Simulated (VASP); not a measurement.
Set up this calculation in VASP 6.6.1, as the native input.

* Task: relaxation of cell and atoms
* Functional: LDA
* Potentials or basis: VASP PAW LDA potentials, release 64 (Al, O)
* Cutoff: 840 eV
* k mesh: 11 × 11 × 11
* Occupations: gaussian, width 0.03 eV
* Spin: no spin polarisation
* Tolerance level: standard
* Purpose: cell
* Passes: 3
* Further INCAR settings: ALGO = Normal; EDIFF = 1e-07

The system is Al2O3.

```
Al O
1.0
     1.47540    0.85182    5.66895
    -1.47540    0.85182    5.66895
     0.00000   -1.70365    5.66895
Al O
2 3
Direct
  0.30674 0.30674 0.30674
  0.80706 0.80706 0.80706
  0.19349 0.19349 0.19349
  0.41788 0.41788 0.41788
  0.97183 0.97183 0.97183
```

The input as run:

POSCAR

```
Al2O3
1.0
    1.4754003116      0.8518227670      5.6689539827
   -1.4754003116      0.8518227670      5.6689539827
    0.0000000000     -1.7036455342      5.6689539827
Al O
2 3
Direct
    0.3067396100      0.3067396100      0.3067396100
    0.8070612800      0.8070612800      0.8070612800
    0.1934948100      0.1934948100      0.1934948100
    0.4178758700      0.4178758700      0.4178758700
    0.9718274100      0.9718274100      0.9718274100
```

INCAR.step1

```
GGA      = CA             # functional
ISMEAR   = 0              # smearing method
SIGMA    = 0.03           # smearing width, eV
LWAVE    = F              # write WAVECAR
LCHARG   = F              # write CHGCAR
NSW      = 80             # ionic steps
PREC     = Accurate       # precision mode
LASPH    = T              # aspherical terms in the spheres
LREAL    = F              # projectors in reciprocal space
ALGO     = Normal         # electronic algorithm
EDIFF    = 1E-7           # SCF threshold, eV
NELM     = 120            # most SCF steps
GGA_COMPAT= F            
IBRION   = 2              # ionic algorithm
ISIF     = 3              # what is computed and relaxed
EDIFFG   = -0.002         # ionic threshold
NELMIN   = 4            
ENCUT    = 840            # plane-wave cutoff, eV
EFERMI   = MIDGAP       
KPAR     = 8            
POTIM    = 0.5            # step
```

INCAR.step4

```
GGA      = CA             # functional
ISMEAR   = 0              # smearing method
SIGMA    = 0.03           # smearing width, eV
LWAVE    = F              # write WAVECAR
LCHARG   = F              # write CHGCAR
PREC     = Accurate       # precision mode
LASPH    = T              # aspherical terms in the spheres
LREAL    = F              # projectors in reciprocal space
ALGO     = Normal         # electronic algorithm
EDIFF    = 1E-7           # SCF threshold, eV
NELM     = 120            # most SCF steps
GGA_COMPAT= F            
ISIF     = 2              # what is computed and relaxed
ENCUT    = 840            # plane-wave cutoff, eV
EFERMI   = MIDGAP       
KPAR     = 8
```

KPOINTS

```
Automatic mesh
0
Gamma
  11 11 11
  0 0 0
```

Potentials or basis: VASP PAW LDA potentials, release 64 (Al, O).

The run is started by

```console
$ cat potpaw_LDA.64/Al/POTCAR potpaw_LDA.64/O/POTCAR > POTCAR
$ cp INCAR.step1 INCAR
$ cp POSCAR.step1 POSCAR
$ mpirun -np 8 vasp_std > vasp.out
$ cp CONTCAR POSCAR
$ mpirun -np 8 vasp_std > vasp.out
$ cp CONTCAR POSCAR
$ mpirun -np 8 vasp_std > vasp.out
$ cp CONTCAR POSCAR
$ cp INCAR.step4 INCAR
$ mpirun -np 8 vasp_std > vasp.out
```

It gave:

- Relaxed volume: 8.88 Å³/atom
- Relaxed cell: a = 5.975 Å, b = 5.975 Å, c = 5.975 Å, α = 29.01°, β = 29.01°, γ = 29.01°
- Space group after relaxing (to 0.1 Å): R3m (No. 160)
- Energy gained by relaxing: 10.5 meV/atom
- Ionic steps: 15
- Pressure after relaxing: 0.0 GPa
- Band gap on the k mesh: 4.32 eV

Caveat: an odd mesh through Γ misses points on the zone boundary, where band edges can lie.

Wall time 11 min on 8 MPI ranks on Intel(R) Xeon(R) Platinum 8488C (Sapphire Rapids), with other jobs on the host, peak memory 0.47 GiB a rank.
